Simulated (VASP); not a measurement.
Br, 2 atoms in the cell. Symmetry: P6_3/mmc, No. 194, hexagonal system. The conventional cell has a = 3.189 Å, b = 3.189 Å, c = 4.317 Å, α = 90.00°, β = 90.00°, γ = 120.00°. Br (site symmetry -6m2) has 12 Br at 2.84 to 3.19 Å within 3.7 Å. 

```yaml
Program: VASP 6.6.1
Task: relaxation of cell and atoms
Functional: PBE
Potentials_or_basis: VASP PAW PBE potentials, release 64 (Br)
Cutoff: 500 eV
k_mesh: 15 × 15 × 8
Occupations: fermi-dirac, width 0.1 eV
Spin: no spin polarisation
Target_pressure: 25 GPa
Dipole_correction: no
Further_INCAR_settings: ALGO = Normal; EDIFF = 1e-07; IBRION = 2; EDIFFG = -0.005; NSW = 32; ISIF = 3
```

Potentials or basis: VASP PAW PBE potentials, release 64 (Br).

Run with:

```sh
$ cat potpaw_PBE.64/Br/POTCAR > POTCAR
$ mpirun -np 1 vasp_std > vasp.out
```

Hardware: 1 thread of Intel Xeon 8481C, with other jobs on the host.

How long does it take, and how much memory?

Run time: 2.3 min on 1 thread of Intel Xeon 8481C, on a shared host, peak memory 0.17 GiB. Counts: scf iterations 22, k points 135, ion steps 3.
